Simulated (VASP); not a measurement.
# InAs in VASP: a series of runs, part 2 of 2

VASP 6.6.1. Earlier steps stand in the parts before.

## (4) Single point, PBE+D3(BJ)

INCAR reads:

```
SYSTEM = InAs
PREC = Accurate
ENCUT = 400
EDIFF = 1E-6
ISMEAR = 0
SIGMA = 0.05
LREAL = .FALSE.
LASPH = .TRUE.
NELM = 120
ALGO = Normal
ISIF = 2
LWAVE = .FALSE.
LCHARG = .FALSE.
LDIPOL = .TRUE.
IDIPOL = 3
DIPOL = 0.5 0.5 0.390
GGA = PE
IVDW = 12
NBANDS = 26
GGA_COMPAT = .FALSE.
NELMDL = -8
```

KPOINTS reads:

```
regular mesh
0
G
  6 6 1
  0 0 0
```

POSCAR reads:

```
InAs
1.0
    4.3353547912      0.0000000000      0.0000000000
   -2.1676773956      3.7545273836      0.0000000000
    0.0000000000      0.0000000000     18.8390652132
In As
2 2
Direct
    0.3333333333      0.6666666667      0.2744049425
    0.4444444444      1.8888888889      0.5403168946
    0.6666666667      0.3333333333      0.2388653550
    0.7777777778      1.5555555556      0.5047773071
```

Potentials or basis: VASP PAW PBE potentials, release 64 (In_d, As).

The run is started by

```console
$ cat potpaw_PBE.64/In_d/POTCAR potpaw_PBE.64/As/POTCAR > POTCAR
$ mpirun -np 1 vasp_std > vasp.out
```

OUTCAR:

```text
SYSTEM = InAs
   PREC = Accurate
   ENCUT = 400
   EDIFF = 1E-6
   ISMEAR = 0
   LREAL = .FALSE.
   LASPH = .TRUE.
   NELM = 120
   ISIF = 2
   GGA = PE
   IVDW = 12
   NELMDL = -8
 IVDW          = 12

 ion  position               nearest neighbor table
   1  0.333  0.667  0.274-   3 2.59   3 2.59   3 2.59
   2  0.444  0.889  0.540-   4 2.59   4 2.59   4 2.59
   3  0.667  0.333  0.239-   1 2.59   1 2.59   1 2.59
   4  0.778  0.556  0.505-   2 2.59   2 2.59   2 2.59

  LATTYP: Found a hexagonal cell.
 ALAT       =     4.3353547912
 C/A-ratio  =     4.3454494777

  Lattice vectors:

 A1 = (   4.3353547912,   0.0000000000,   0.0000000000)
 A2 = (  -2.1676773956,   3.7545273836,   0.0000000000)
 A3 = (   0.0000000000,   0.0000000000,  18.8390652132)

Analysis of symmetry for initial positions (statically):
=====================================================================
 Subroutine PRICEL returns:
 Original cell was already a primitive cell.

 Routine SETGRP: Setting up the symmetry group for a
 hexagonal supercell.

 Subroutine GETGRP returns: Found  2 space group operations
 (whereof  2 operations were pure point group operations)
 out of a pool of 24 trial point group operations.

The static configuration has the point symmetry C_1h.

Analysis of symmetry for dynamics (positions and initial velocities):
=====================================================================
 Subroutine PRICEL returns:
 Original cell was already a primitive cell.

 Routine SETGRP: Setting up the symmetry group for a
 hexagonal supercell.

 Subroutine GETGRP returns: Found  2 space group operations
 (whereof  2 operations were pure point group operations)
 out of a pool of 24 trial point group operations.

The dynamic configuration has the point symmetry C_1h.

 Subroutine INISYM returns: Found  2 space group operations
 (whereof  2 operations are pure point group operations),
 and found     1 'primitive' translations

----------------------------------------------------------------------------------------

                                     Primitive cell

  volume of cell :     306.6474

  direct lattice vectors                    reciprocal lattice vectors
     4.335354791  0.000000000  0.000000000     0.230661629  0.133172554  0.000000000
    -2.167677396  3.754527384  0.000000000     0.000000000  0.266345108  0.000000000
     0.000000000  0.000000000 18.839065213     0.000000000  0.000000000  0.053081190

  length of vectors
     4.335354791  4.335354791 18.839065213     0.266345108  0.266345108  0.053081190

  position of ions in fractional coordinates (direct lattice)
     0.333333333  0.666666667  0.274404942
     0.444444444  0.888888889  0.540316895
     0.666666667  0.333333333  0.238865355
     0.777777778  0.555555556  0.504777307

  ion indices of the primitive-cell ions
   primitive index   ion index
                 1           1
                 2           2
                 3           3
                 4           4

----------------------------------------------------------------------------------------

 KPOINTS: regular mesh

Automatic generation of k-mesh.
[... 29 lines left out ...]
  0.000000  0.500000  0.000000      1.000000
  0.166667  0.166667  0.000000      4.000000
 -0.333333  0.166667  0.000000      2.000000
  0.333333  0.166667  0.000000      4.000000
 -0.166667  0.500000  0.000000      4.000000
  0.500000  0.333333  0.000000      4.000000
  0.333333  0.333333  0.000000      2.000000
   k-points           NKPTS =     13   k-points in BZ     NKDIM =     13   number of bands    NBANDS=     26
   number of dos      NEDOS =    301   number of ions     NIONS =      4
   total plane-waves  NPLWV =  98784
   dimension x,y,z NGX =    28 NGY =   28 NGZ =  126
   dimension x,y,z NGXF=    56 NGYF=   56 NGZF=  252
   ions per type =               2   2
   NGX,Y,Z   is equivalent  to a cutoff of  10.74, 10.74, 11.12 a.u.
   NGXF,Y,Z  is equivalent  to a cutoff of  21.47, 21.47, 22.24 a.u.
 SYSTEM =  InAs
   PREC   = accura    normal or accurate (medium, high low for compatibility)
   ISTART =      0    job   : 0-new  1-cont  2-samecut
   ICHARG =      2    charge: 1-file 2-atom 10-const
   ISPIN  =      1    spin polarized calculation?
   LNONCOLLINEAR =      F non collinear calculations
   LSORBIT =      F    spin-orbit coupling
   LASPH  =      T    aspherical Exc in radial PAW
   ENCUT  =  400.0 eV  29.40 Ry    5.42 a.u.   7.07  7.07 30.72*2*pi/ulx,y,z
   NELM   =    120;   NELMIN=  2; NELMDL= -8     # of ELM steps
   EDIFF  = 0.1E-05   stopping-criterion for ELM
   LREAL  =      F    real-space projection
   EDIFFG = 0.1E-04   stopping-criterion for IOM
   NSW    =      0    number of steps for IOM
   IBRION =     -1    ionic relax: 0-MD 1-quasi-New 2-CG
   NFREE  =      0    steps in history (QN), initial steepest desc. (CG)
   ISIF   =      2    stress and relaxation
   ISYM   =      2    0-nonsym 1-usesym 2-fastsym
   POTIM  = 0.5000    time-step for ionic-motion
   TEBEG  =    0.0;   TEEND  =   0.0 temperature during run
   PSTRESS=    0.0 pullay stress
   NELECT =      36.0000    total number of electrons
   NUPDOWN=      -1.0000    fix difference up-down
   EMIN   =  10.00;   EMAX   =-10.00  energy-range for DOS
   EFERMI =   0.00;   METHOD = LEGACY
   ISMEAR =     0;   SIGMA  =   0.05  broadening in eV -4-tet -1-fermi 0-gaus
   EFERMI_NEDOS =   21; number of points for ismear=-14 and -15
   IALGO  =     38    algorithm
   IMIX   =      4    mixing-type and parameters
     AMIX     =   0.40;   BMIX     =  1.00
     AMIX_MAG =   1.60;   BMIX_MAG =  1.00
  volume/ion in A,a.u.               =      76.66       517.34
  Fermi-wavevector in a.u.,A,eV,Ry     =   0.801609  1.514821  8.742790  0.642577
  Thomas-Fermi vector in A             =   1.909129
   LORBIT       =      0    0 simple, 1 ext, 2 COOP (PROOUT), +10 PAW based schemes
   GGA     = PE    functional components
   LHFCALC =     F    Hartree Fock is set to
   AEXX    =    0.0000 exact exchange contribution
   IVDW    =    12    specifies the selected vdW correction
   LEPSILON=     F    determine dielectric tensor
   LRPA    =     F    only Hartree local field effects (RPA)
 non-spin polarized calculation
 Gauss-broadening in eV      SIGMA  =   0.05
  energy-cutoff  :      400.00
  volume of cell :      306.65
 maximum number of plane-waves:      5613
   NGX = 15   NGY = 15   NGZ = 61

 number of electron      36.0000004 magnetization

 dipolmoment           0.000000      0.000000     -0.153124 electrons x Angstroem

 Free energy of the ion-electron system (eV)
  ---------------------------------------------------
  ext. energy  EPLUGINS =         0.00000000
  ---------------------------------------------------
  free energy    TOTEN  =       -13.81729669 eV

  energy without entropy =      -13.81637535  energy(sigma->0) =      -13.81683602

 E-fermi :  -1.3093     XC(G=0):  -4.2397

 val. band max:       -1.3693736298   @ k =   0.0000   0.0000   0.0000
 cond. band min:      -1.2679230993   @ k =   0.0000   0.0000   0.0000
 fundamental gap:      0.1014505305
 Fermi energy:        -1.3093339444

 k-point     1 :       0.0000    0.0000    0.0000
  band No.  band energies     occupation
      1     -16.2075      2.00000
      2     -16.0936      2.00000
      3     -16.0931      2.00000
      4     -16.0081      2.00000
      5     -16.0072      2.00000
      6     -15.4603      2.00000
[... 366 lines left out ...]
     25       4.3700      0.00000
     26       5.0346      0.00000

------------------------ aborting loop because EDIFF is reached ----------------------------------------

 vacuum level on the upper side and lower side of the slab       (xc-potential included)        -0.888         0.759

 Edisp (eV)   -0.67029

 E8    (eV) :    -0.3172

  FORCE on cell =-STRESS in cart. coord.  units (eV):
  Direction    XX          YY          ZZ          XY          YZ          ZX
  --------------------------------------------------------------------------------------
  -------------------------------------------------------------------------------------
  Total      -0.08326    -0.01887    -0.43829     0.00000     0.07817     0.00000
  in kB      -0.43503    -0.09857    -2.28998     0.00000     0.40840     0.00000
  external pressure =       -0.94 kB  Pullay stress =        0.00 kB

 VOLUME and BASIS-vectors are now :
 -----------------------------------------------------------------------------
  energy-cutoff  :      400.00
  volume of cell :      306.65
      direct lattice vectors                 reciprocal lattice vectors
     4.335354791  0.000000000  0.000000000     0.230661629  0.133172554  0.000000000
    -2.167677396  3.754527384  0.000000000     0.000000000  0.266345108  0.000000000
     0.000000000  0.000000000 18.839065213     0.000000000  0.000000000  0.053081190

 POSITION                                       TOTAL-FORCE (eV/Angst)
 -----------------------------------------------------------------------------------
     -0.00000      2.50302      5.16953        -0.000000      0.000047      0.097907
     -0.00000      3.33736     10.17907         0.000000     -0.000445     -0.011381
      2.16768      1.25151      4.50000         0.000000     -0.015770     -0.008268
      2.16768      2.08585      9.50953        -0.000000      0.016168     -0.078259
 -----------------------------------------------------------------------------------
    total drift:                               -0.000000      0.000056     -0.001427

  FREE ENERGIE OF THE ION-ELECTRON SYSTEM (eV)
  ---------------------------------------------------
  free  energy   TOTEN  =       -14.4875837443 eV

  energy  without entropy=      -14.4866623998  energy(sigma->0) =      -14.48712307

 vacuum level on the upper side and lower side of the slab         2.306         4.028
```

stdout:

```text
POSCAR found type information on POSCAR InAs
 POSCAR found :  2 types and       4 ions
 scaLAPACK will be used
 LDA part: xc-table for (Slater+PW92), standard interpolation
 POSCAR, INCAR and KPOINTS ok, starting setup
 FFT: planning ... GRIDC
 FFT: planning ... GRID_SOFT
 FFT: planning ... GRID
 WAVECAR not read
 entering main loop
```

It took 55 s on 1 thread of AMD EPYC 9R45 (Zen 5), shared host; peak memory 0.3 GiB.

Results:

| Quantity | Value |
| --- | --- |
| Free energy | -14.4876 eV |
| Largest force | 0.098 eV/Å |
| Band gap on the k mesh | 0.10 eV, direct |
| Dispersion energy per atom | -0.168 eV |

Forces in eV/Å, atoms in the order of the input:
```
In   0.000  0.000  0.098
In   0.000  0.000 -0.011
As   0.000 -0.016 -0.008
As   0.000  0.016 -0.078
```

Levels at points of the mesh, in eV from the valence-band top:
| k point | band 16 | band 17 | band 18 | band 19 | band 20 | band 21 |
| --- | --- | --- | --- | --- | --- | --- |
| (0.00, 0.00, 0.00) | -0.76 | 0.00 | 0.00 | 0.10 | 0.85 | 2.42 |
| (0.50, 0.00, 0.00) | -1.28 | -1.23 | -0.43 | 0.86 | 1.69 | 2.03 |
| (0.00, 0.50, 0.00) | -1.27 | -1.24 | -0.45 | 0.95 | 1.58 | 2.08 |

Caveat: spin-orbit coupling is left out, which moves the levels of the heavy elements.

## (5) Single point, PBE+D3(BJ)

INCAR reads:

```
  PREC = Accurate
  ENCUT = 400
  EDIFF = 1E-6
  ISMEAR = 0
  SIGMA = 0.05
  LREAL = False
  LASPH = True
  NELM = 120
  ALGO = Normal
  ISIF = 2
  LWAVE = False
  LCHARG = False
  LDIPOL = True
  IDIPOL = 3
  DIPOL = 0.5 0.5 0.390
  GGA = PE
  IVDW = 12
  NBANDS = 26
  GGA_COMPAT = False
  NELMDL = -8
```

KPOINTS reads:

```
regular mesh
0
Gamma
  6 6 1
```

POSCAR reads:

```
InAs
1.0
    4.3353547912      0.0000000000      0.0000000000
   -2.1676773956      3.7545273836      0.0000000000
    0.0000000000      0.0000000000     18.8390652132
In As
2 2
Direct
    0.3333333333      0.6666666667      0.2744049425
    0.8888888889      1.4444444444      0.5403168946
    0.6666666667      0.3333333333      0.2388653550
    1.2222222222      1.1111111111      0.5047773071
```

The run is started by

```console
$ cat potpaw_PBE.64/In_d/POTCAR potpaw_PBE.64/As/POTCAR > POTCAR
$ mpirun -np 1 vasp_std > vasp.out
```

Run time: 53 s. Hardware: 1 thread of AMD EPYC 9R45 (Zen 5), shared host; peak memory 0.3 GiB.

Results (log left out):

* Free energy: -14.4986 eV
* Largest force: 0.112 eV/Å
* Band gap on the k mesh: 0.10 eV, direct
* Dispersion energy per atom: -0.168 eV

Forces in eV/Å, atoms in the order of the input:
```
In  -0.003 -0.002  0.112
In  -0.002 -0.001 -0.031
As   0.010  0.006  0.001
As  -0.005 -0.003 -0.082
```

Levels at points of the mesh, in eV from the valence-band top:
```csv
k point,band 15,band 16,band 17,band 18,band 19,band 20,band 21,band 22
"(0.00, 0.00, 0.00)",-0.77,-0.76,0.00,0.00,0.10,0.85,2.41,3.73
"(0.50, 0.00, 0.00)",-2.00,-1.26,-1.24,-0.48,0.91,1.67,2.03,2.79
"(0.00, 0.50, 0.00)",-2.00,-1.28,-1.23,-0.45,0.85,1.76,1.97,2.78
```

Caveat: spin-orbit coupling is left out, which moves the levels of the heavy elements.
